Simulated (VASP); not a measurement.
# FeCo3 (P1) in VASP: further runs, part 2 of 2

VASP 6.6.1.

**3. Single point, PBEsol, collinear spin, ferromagnetic start**

Contents of INCAR:

```
PREC     = Accurate       # precision mode
ENCUT    = 520            # plane-wave cutoff, eV
EDIFF    = 1E-6           # SCF threshold, eV
ISMEAR   = 0              # smearing method
SIGMA    = 0.1            # smearing width, eV
LREAL    = False          # projectors in reciprocal space
LASPH    = True           # aspherical terms in the spheres
NELM     = 150            # most SCF steps
ALGO     = Fast           # electronic algorithm
ISIF     = 2              # what is computed and relaxed
LWAVE    = False          # write WAVECAR
LCHARG   = False          # write CHGCAR
ISPIN    = 2              # spin polarisation
MAGMOM   = 2.62 1.76 1.76 1.72 # initial moments
LORBIT   = 11             # projections on sites
LMAXMIX  = 4              # l up to which the mixer works
GGA      = PS             # functional
NBANDS   = 30             # bands
```

Contents of KPOINTS:

```
regular mesh
0
Gamma
  2 2 2
```

Contents of POSCAR:

```
FeCo3
1.0
    3.5721540735     -0.0275255438     -0.0181245131
   -0.0275255438      3.5689489459     -0.0232513138
   -0.0181245131     -0.0232513138      3.5075469810
Fe Co
1 3
Direct
    0.0260725471      0.0326027914     -0.0477834004
    0.4579454134      0.4883795985     -0.0513251958
    0.5097400828     -0.0474838799      0.5185504739
    0.0107045508      0.4478103975      0.4990532067
```

Potentials or basis: VASP PAW PBE potentials, release 64 (Fe, Co).

Started as:

```sh
> cat potpaw_PBE.64/Fe/POTCAR potpaw_PBE.64/Co/POTCAR > POTCAR
> mpirun -np 1 vasp_std > vasp.out
```

OUTCAR:

```text
PREC = Accurate
   ENCUT = 520
   EDIFF = 1E-6
   ISMEAR = 0
   LREAL = False
   LASPH = True
   NELM = 150
   ISIF = 2
   ISPIN = 2
   LORBIT = 11
   GGA = PS

 ion  position               nearest neighbor table
   1  0.026  0.033  0.952-   4 2.19   2 2.22   3 2.33   3 2.39   4 2.41   2 2.50   4 2.61   2 2.62
                             3 2.64   3 2.74   2 2.79   4 2.85
   2  0.458  0.488  0.949-   1 2.22   4 2.24   3 2.26   3 2.43   1 2.50   4 2.52   4 2.54   3 2.58
                             1 2.62   4 2.75   1 2.79   3 2.79
   3  0.510  0.953  0.519-   2 2.26   1 2.33   1 2.39   2 2.43   4 2.50   4 2.51   4 2.53   4 2.56
                             2 2.58   1 2.64   1 2.74   2 2.79
   4  0.011  0.448  0.499-   1 2.19   2 2.24   1 2.41   3 2.50   3 2.51   2 2.52   3 2.53   2 2.54
                             3 2.56   1 2.61   2 2.75   1 2.85

  LATTYP: Found a triclinic cell.
 ALAT       =     3.5691308266
 B/A-ratio  =     1.4256839276
 C/A-ratio  =     1.7270327577
 COS(alpha) =     0.0004363679
 COS(beta)  =     0.5775686228
 COS(gamma) =     0.7122176705

  Lattice vectors:

 A1 = (   0.0275255438,  -3.5689489459,   0.0232513138)
 A2 = (   3.5996796173,  -3.5964744897,   0.0051268007)
 A3 = (  -3.5627530428,  -3.5646747159,   3.5489228079)

Analysis of symmetry for initial positions (statically):
=====================================================================
 Subroutine PRICEL returns:
 Original cell was already a primitive cell.

 Routine SETGRP: Setting up the symmetry group for a
 triclinic supercell.

 Subroutine GETGRP returns: Found  1 space group operations
 (whereof  1 operations were pure point group operations)
 out of a pool of  2 trial point group operations.

The static configuration has the point symmetry C_1 .

Analysis of symmetry for dynamics (positions and initial velocities):
=====================================================================
 Subroutine PRICEL returns:
 Original cell was already a primitive cell.

 Routine SETGRP: Setting up the symmetry group for a
 triclinic supercell.

 Subroutine GETGRP returns: Found  1 space group operations
 (whereof  1 operations were pure point group operations)
 out of a pool of  2 trial point group operations.

The dynamic configuration has the point symmetry C_1 .

Analysis of structural, dynamic, and magnetic symmetry:
=====================================================================
 Subroutine PRICEL returns:
 Original cell was already a primitive cell.

 Routine SETGRP: Setting up the symmetry group for a
 triclinic supercell.

 Subroutine GETGRP returns: Found  1 space group operations
 (whereof  1 operations were pure point group operations)
 out of a pool of  2 trial point group operations.

The overall configuration has the point symmetry C_1 .

 Subroutine INISYM returns: Found  1 space group operations
 (whereof  1 operations are pure point group operations),
 and found     1 'primitive' translations

----------------------------------------------------------------------------------------

                                     Primitive cell
[... 75 lines left out ...]
   LASPH  =      T    aspherical Exc in radial PAW
   ENCUT  =  520.0 eV  38.22 Ry    6.18 a.u.   6.64  6.64  6.52*2*pi/ulx,y,z
   NELM   =    150;   NELMIN=  2; NELMDL= -5     # of ELM steps
   EDIFF  = 0.1E-05   stopping-criterion for ELM
   LREAL  =      F    real-space projection
   EDIFFG = 0.1E-04   stopping-criterion for IOM
   NSW    =      0    number of steps for IOM
   IBRION =     -1    ionic relax: 0-MD 1-quasi-New 2-CG
   NFREE  =      0    steps in history (QN), initial steepest desc. (CG)
   ISIF   =      2    stress and relaxation
   ISYM   =      2    0-nonsym 1-usesym 2-fastsym
   POTIM  = 0.5000    time-step for ionic-motion
   TEBEG  =    0.0;   TEEND  =   0.0 temperature during run
   PSTRESS=    0.0 pullay stress
   NELECT =      35.0000    total number of electrons
   NUPDOWN=      -1.0000    fix difference up-down
   EMIN   =  10.00;   EMAX   =-10.00  energy-range for DOS
   EFERMI =   0.00;   METHOD = LEGACY
   ISMEAR =     0;   SIGMA  =   0.10  broadening in eV -4-tet -1-fermi 0-gaus
   EFERMI_NEDOS =   21; number of points for ismear=-14 and -15
   IALGO  =     68    algorithm
   IMIX   =      4    mixing-type and parameters
     AMIX     =   0.40;   BMIX     =  1.00
     AMIX_MAG =   1.60;   BMIX_MAG =  1.00
  volume/ion in A,a.u.               =      11.18        75.43
  Fermi-wavevector in a.u.,A,eV,Ry     =   1.508776  2.851174 30.972390  2.276406
  Thomas-Fermi vector in A             =   2.619186
   LORBIT       =     11    0 simple, 1 ext, 2 COOP (PROOUT), +10 PAW based schemes
   GGA     = PS    functional components
   LHFCALC =     F    Hartree Fock is set to
   AEXX    =    0.0000 exact exchange contribution
   IVDW    =     0    specifies the selected vdW correction
   LEPSILON=     F    determine dielectric tensor
   LRPA    =     F    only Hartree local field effects (RPA)
 spin polarized calculation
 RMM-DIIS sequential band-by-band and
 Gauss-broadening in eV      SIGMA  =   0.10
  energy-cutoff  :      520.00
  volume of cell :       44.71
 maximum number of plane-waves:      1215
 NGX is ok and might be reduce to    28
   NGX = 13   NGY = 13   NGZ = 13

 number of electron      34.9999987 magnetization       6.9115751

 Free energy of the ion-electron system (eV)
  ---------------------------------------------------
  ext. energy  EPLUGINS =         0.00000000
  ---------------------------------------------------
  free energy    TOTEN  =       -30.83421854 eV

  energy without entropy =      -30.80990853  energy(sigma->0) =      -30.82206353

 E-fermi :   8.7645     XC(G=0): -13.3405

 val. band max:        8.7619001914   @ k =   0.5000  -0.0000   0.5000
 cond. band min:       8.7699512423   @ k =  -0.0000   0.5000   0.5000
 fundamental gap:      0.0080510508
 Fermi energy:         8.7645258247

 spin component 1

 k-point     1 :       0.0000    0.0000    0.0000
  band No.  band energies     occupation
      1      -0.0258      1.00000
      2       3.4981      1.00000
      3       3.6596      1.00000
      4       3.8653      1.00000
      5       4.0318      1.00000
      6       4.2838      1.00000
[... 245 lines left out ...]
     28      15.0861      0.00000
     29      30.2626      0.00000
 Fermi energy:         8.7645258247

 spin component 2

 k-point     1 :       0.0000    0.0000    0.0000
  band No.  band energies     occupation
      1       0.1251      1.00000
      2       4.7367      1.00000
      3       4.8543      1.00000
      4       4.9033      1.00000
      5       5.4530      1.00000
      6       5.6225      1.00000
[... 245 lines left out ...]
     28      16.2158      0.00000
     29      30.1707      0.00000
 [bands above 29 left out]

------------------------ aborting loop because EDIFF is reached ----------------------------------------

  FORCE on cell =-STRESS in cart. coord.  units (eV):
  Direction    XX          YY          ZZ          XY          YZ          ZX
  --------------------------------------------------------------------------------------
  -------------------------------------------------------------------------------------
  Total       -0.8517530     -0.2538234      0.7448371      0.7840544     -1.1451565     -0.4001947
  in kB      -30.5215370     -9.0954555     26.6903348     28.0956397    -41.0352990    -14.3404922
  external PRESSURE =      -4.3088859 kB  Pullay stress =       0.0000000 kB

 VOLUME and BASIS-vectors are now :
 -----------------------------------------------------------------------------
  energy-cutoff  :      520.00
  volume of cell :       44.71
      direct lattice vectors                 reciprocal lattice vectors
     3.572154074 -0.027525544 -0.018124513     0.279967257  0.002168768  0.001461049
    -0.027525544  3.568948946 -0.023251314     0.002168768  0.280223439  0.001868791
    -0.018124513 -0.023251314  3.507546981     0.001461049  0.001868791  0.285119469

 POSITION                                       TOTAL-FORCE (eV/Angst)
 -----------------------------------------------------------------------------------
      0.07498      0.09350      3.33871        -0.896566     -1.760477      1.268742
      1.60521      1.70834      3.30787         1.565292      0.053792      1.463368
      1.78525      3.37339      1.78745         0.145060      0.457980     -1.275823
      0.01687      1.58631      1.73985        -0.813787      1.248705     -1.456288
 -----------------------------------------------------------------------------------
    total drift:                                0.001158     -0.000433      0.000582

  FREE ENERGIE OF THE ION-ELECTRON SYSTEM (eV)
  ---------------------------------------------------
  free  energy   TOTEN  =       -30.8342185363 eV

  energy  without entropy=      -30.8099085295  energy(sigma->0) =      -30.82206353

 total charge

# of ion       s       p       d       tot
------------------------------------------
    1        0.514   0.549   6.267   7.330
    2        0.514   0.531   7.304   8.350
    3        0.496   0.511   7.298   8.305
    4        0.510   0.521   7.317   8.348
--------------------------------------------------
tot          2.035   2.111  28.186  32.332

 magnetization (x)

# of ion       s       p       d       tot
------------------------------------------
    1       -0.008  -0.021   2.499   2.470
    2       -0.022  -0.038   1.576   1.516
    3       -0.023  -0.046   1.522   1.452
    4       -0.023  -0.037   1.508   1.448
--------------------------------------------------
tot         -0.076  -0.143   7.106   6.887
```

Run time: 19 s. Hardware: 1 thread of Intel Xeon 6975P-C (Granite Rapids), shared host; peak memory 0.17 GiB.

What came out:

| Property | Result |
| --- | --- |
| Free energy | -30.8342 eV |
| Pressure | -0.4 GPa |
| Largest force | 2.348 eV/Å |
| Net moment | 6.91 μB per cell |
| Site moments | Fe +2.47; Co +1.52, +1.45 (each value once) μB |
| Valence electrons inside the program's atomic spheres | Fe 7.33; Co 8.35, 8.30 (each value once) |

Forces on the atoms (eV/Å):
```
Fe  -0.897 -1.760  1.269
Co   1.565  0.054  1.463
Co   0.145  0.458 -1.276
Co  -0.814  1.249 -1.456
```

Stress tensor (GPa, compression positive):
```
-3.05  2.81 -1.43
 2.81 -0.91 -4.10
-1.43 -4.10  2.67
```

Caveat: the k points lie up to 0.90 Å⁻¹ apart; the PAW data sets were made with another functional, which shifts forces and pressure a little.

**4. Single point, PBEsol, collinear spin, ferromagnetic start**

Contents of INCAR:

```
SYSTEM = FeCo3
PREC = Accurate
ENCUT = 520
EDIFF = 1E-7
ISMEAR = 0
SIGMA = 0.1
LREAL = .FALSE.
LASPH = .TRUE.
NELM = 150
ALGO = Normal
ISIF = 2
LWAVE = .FALSE.
LCHARG = .FALSE.
ISPIN = 2
MAGMOM = 2.62 1.76 1.76 1.72
LORBIT = 11
LMAXMIX = 4
GGA = PS
NBANDS = 30
```

Contents of KPOINTS:

```
regular mesh
0
G
  4 4 4
  0 0 0
```

POSCAR is that of step 3.

Potentials or basis: VASP PAW PBE potentials, release 64 (Fe, Co).

Started as:

```sh
> cat potpaw_PBE.64/Fe/POTCAR potpaw_PBE.64/Co/POTCAR > POTCAR
> mpirun -np 1 vasp_std > vasp.out
```

OUTCAR:

```text
SYSTEM = FeCo3
   PREC = Accurate
   ENCUT = 520
   EDIFF = 1E-7
   ISMEAR = 0
   LREAL = .FALSE.
   LASPH = .TRUE.
   NELM = 150
   ISIF = 2
   ISPIN = 2
   LORBIT = 11
   GGA = PS

 ion  position               nearest neighbor table
   1  0.026  0.033  0.952-   4 2.19   2 2.22   3 2.33   3 2.39   4 2.41   2 2.50   4 2.61   2 2.62
                             3 2.64   3 2.74   2 2.79   4 2.85
   2  0.458  0.488  0.949-   1 2.22   4 2.24   3 2.26   3 2.43   1 2.50   4 2.52   4 2.54   3 2.58
                             1 2.62   4 2.75   1 2.79   3 2.79
   3  0.510  0.953  0.519-   2 2.26   1 2.33   1 2.39   2 2.43   4 2.50   4 2.51   4 2.53   4 2.56
                             2 2.58   1 2.64   1 2.74   2 2.79
   4  0.011  0.448  0.499-   1 2.19   2 2.24   1 2.41   3 2.50   3 2.51   2 2.52   3 2.53   2 2.54
                             3 2.56   1 2.61   2 2.75   1 2.85

  LATTYP: Found a triclinic cell.
 ALAT       =     3.5691308266
 B/A-ratio  =     1.4256839276
 C/A-ratio  =     1.7270327577
 COS(alpha) =     0.0004363679
 COS(beta)  =     0.5775686228
 COS(gamma) =     0.7122176705

  Lattice vectors:

[... 1754 lines left out ...]
  --------------------------------------------------------------------------------------
  -------------------------------------------------------------------------------------
  Total       -0.0684712      0.5155237      0.3850072      1.2440650     -0.8992814      0.6575928
  in kB       -2.4535834     18.4731678     13.7962683     44.5795655    -32.2246629     23.5640442
  external PRESSURE =       9.9386176 kB  Pullay stress =       0.0000000 kB

 VOLUME and BASIS-vectors are now :
 -----------------------------------------------------------------------------
  energy-cutoff  :      520.00
  volume of cell :       44.71
      direct lattice vectors                 reciprocal lattice vectors
     3.572154074 -0.027525544 -0.018124513     0.279967257  0.002168768  0.001461049
    -0.027525544  3.568948946 -0.023251314     0.002168768  0.280223439  0.001868791
    -0.018124513 -0.023251314  3.507546981     0.001461049  0.001868791  0.285119469

 POSITION                                       TOTAL-FORCE (eV/Angst)
 -----------------------------------------------------------------------------------
      0.07498      0.09350      3.33871        -1.266619     -2.103411      1.805426
      1.60521      1.70834      3.30787         1.932001      0.318554      1.650538
      1.78525      3.37339      1.78745         0.266395      0.305647     -1.776463
      0.01687      1.58631      1.73985        -0.931777      1.479209     -1.679501
 -----------------------------------------------------------------------------------
    total drift:                                0.000568     -0.000470     -0.000143

  FREE ENERGIE OF THE ION-ELECTRON SYSTEM (eV)
  ---------------------------------------------------
  free  energy   TOTEN  =       -31.1105676075 eV

  energy  without entropy=      -31.0850826285  energy(sigma->0) =      -31.09782512

 total charge

# of ion       s       p       d       tot
------------------------------------------
    1        0.513   0.549   6.283   7.345
    2        0.514   0.537   7.302   8.353
    3        0.498   0.517   7.280   8.295
    4        0.509   0.532   7.301   8.342
--------------------------------------------------
tot          2.034   2.134  28.166  32.335

 magnetization (x)

# of ion       s       p       d       tot
------------------------------------------
    1       -0.006  -0.027   2.541   2.507
    2       -0.018  -0.040   1.686   1.628
    3       -0.017  -0.040   1.692   1.634
    4       -0.017  -0.041   1.666   1.607
--------------------------------------------------
tot         -0.059  -0.149   7.584   7.376
```

It took 60 s on 1 thread of Intel Xeon 6975P-C (Granite Rapids), shared host; peak memory 0.22 GiB.

Results:

```
Free energy                                           : -31.1106 eV
Pressure                                              : 1.0 GPa
Largest force                                         : 3.048 eV/Å
Net moment                                            : 7.41 μB per cell
Site moments                                          : Fe +2.51; Co +1.63, +1.61 (each value once) μB
Valence electrons inside the program's atomic spheres : Fe 7.34; Co 8.35, 8.29, 8.34
```

Forces on the atoms (eV/Å):
```
Fe  -1.267 -2.103  1.805
Co   1.932  0.319  1.651
Co   0.266  0.306 -1.776
Co  -0.932  1.479 -1.680
```

Caveat: the k points lie up to 0.45 Å⁻¹ apart; the PAW data sets were made with another functional, which shifts forces and pressure a little.

**5. Summary**

| k mesh | gap on the mesh (eV) | pressure (GPa) | moment (μB) | largest force (eV/Å) |
| --- | --- | --- | --- | --- |
| 1 × 1 × 1 | - | 14.6 | 7.00 | 3.53 |
| 2 × 2 × 2 | none | -0.4 | 6.91 | 2.35 |
| 4 × 4 × 4 | none | 1.0 | 7.41 | 3.05 |

Alike in all rows: task single point; level PBEsol; potentials or basis VASP PAW PBE potentials, release 64 (Fe, Co); spin collinear, ferromagnetic start; cell as given; cutoff (eV) 520; smearing gaussian 0.1 eV.

Caveats: all runs use coarse meshes; the PAW data sets were made with another functional, which shifts forces and pressure a little.

Total energies depend on the potentials used, so only differences within one code and one set of settings carry meaning.
